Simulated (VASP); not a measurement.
HgTe: single point with PBEsol

The system is HgTe.

```xyz
2
Lattice="-3.0456 3.0456 1.5594 3.0456 -3.0456 1.5594 3.0456 3.0456 -1.5594" Properties=species:S:1:pos:R:3 pbc="T T T"
Hg    3.0906    0.0000    0.7797
Te    0.0000    0.0000    0.0000
```

This cell differs from its parent crystal: one atom moved.

* Program: VASP 6.6.1
* Task: single point
* Functional: PBEsol
* Potentials or basis: VASP PAW PBE potentials, release 64 (Hg, Te)
* Cutoff: 520 eV
* k mesh: 14 × 14 × 14
* Occupations: gaussian, width 0.1 eV
* Spin: no spin polarisation
* Dipole correction: no
* Further INCAR settings: ALGO = Normal; EDIFF = 1e-07; NBANDS = 16

| Property | Result |
| --- | --- |
| Pressure | -3.4 GPa |
| Largest force | 0.055 eV/Å |
| Band gap on the k mesh | zero (band 9 reaches 5.74 eV, above the bottom of band 10 at 2.20 eV) |

Forces in eV/Å, atoms in the order of the input:
```
Hg  -0.055  0.000  0.002
Te   0.055  0.000 -0.002
```

Stress tensor (GPa, compression positive):
```
-4.08  0.00 -0.01
 0.00 -4.15  0.00
-0.01  0.00 -1.87
```

Levels at points of the mesh, in eV from the Fermi level:
```
           k point  band 6  band 7  band 8  band 9  band 10  band 11  band 12  band 13
(0.00, 0.00, 0.00)   -6.16   -3.47   -2.42   -2.41     3.48     4.56     6.89     6.89
(0.50, 0.00, 0.00)   -6.16   -4.52   -1.93   -1.08    -0.15     3.18     3.79     5.86
(0.50, 0.00, 0.50)   -6.19   -4.52   -1.94   -1.10    -0.14     3.17     3.82     5.95
(0.00, 0.50, 0.00)   -6.13   -4.52   -1.91   -1.05    -0.17     3.23     3.72     5.79
(0.50, 0.50, 0.00)   -6.11   -6.05   -0.88    1.48     1.93     2.87     3.44     8.80
(0.50, 0.50, 0.50)   -6.10   -4.48   -4.32   -4.23     3.15     7.31     8.00     8.01
```

It took 8.2 min on 1 thread of Intel(R) Xeon(R) Platinum 8259CL CPU @ 2.50GHz (Skylake/Cascade Lake), with other jobs on the host, peak memory 0.78 GiB.

Caveat: the cell differs from its parent crystal (one atom moved); the PAW data sets were made with another functional, which shifts forces and pressure a little; spin-orbit coupling is left out, which moves the levels of the heavy elements.
